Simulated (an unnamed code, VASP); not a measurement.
# One calculation of SnO2, two programs

```
CELL_PARAMETERS angstrom
-1.98611 1.98611 5.09017
1.98611 -1.98611 5.09017
1.98611 1.98611 -5.09017
ATOMIC_POSITIONS crystal
Sn 0.75000 0.25000 0.50000
Sn 0.00000 0.00000 0.00000
O 0.79700 0.79700 0.00000
O 0.95300 0.45300 0.50000
O 0.20300 0.20300 0.00000
O 0.54700 0.04700 0.50000
```

Alike in both runs: functional LDA; k mesh 10 × 10 × 10; occupations gaussian, width 0.02 eV; no spin polarisation.

The unnamed code relaxed the structure, and its values are those at the end. VASP's run is a single point on that final structure, the one shown.

|  | VASP | unnamed code |
| --- | --- | --- |
| version | VASP 6.6.1 | unnamed code |
| potentials or method | VASP PAW LDA potentials, release 64 (Sn_d, O) | scalar-relativistic, plane waves, PAW |
| plane-wave cutoff (eV) | 520 | 420 |
| valence electrons in the cell | 52 | 52 |

|  | VASP | unnamed code | unnamed code less VASP |
| --- | --- | --- | --- |
| gap on the k mesh at the Fermi level (eV) | 1.77 | 1.73 | -0.031 |
| least direct gap on the mesh (eV) | 2.16 | 2.13 | -0.032 |
| pressure (GPa) | 0.9 | 0.0 | -0.93 |
| rms of the force components (eV/Å) | 0.018 | 0.000 | -0.0179 |

LDA's correlation is that of Perdew and Zunger in VASP and of Perdew and Wang (1992) in the unnamed code.

Cost of the runs:

- unnamed code: 173 s of wall time on 1 thread of an Intel Xeon at 2.5 GHz (Skylake/Cascade Lake), started by `dft run input.yaml --threads 1 --pin off --max-ram 2560MiB --backend cpu --events-out ev --progress --plain --runs-dir out`.

Each time is that of a single run on a shared host, so it is rough. The unnamed code's time covers its whole relaxation, of 6 steps. The unnamed code was a development build. These times show the scale of the cost.
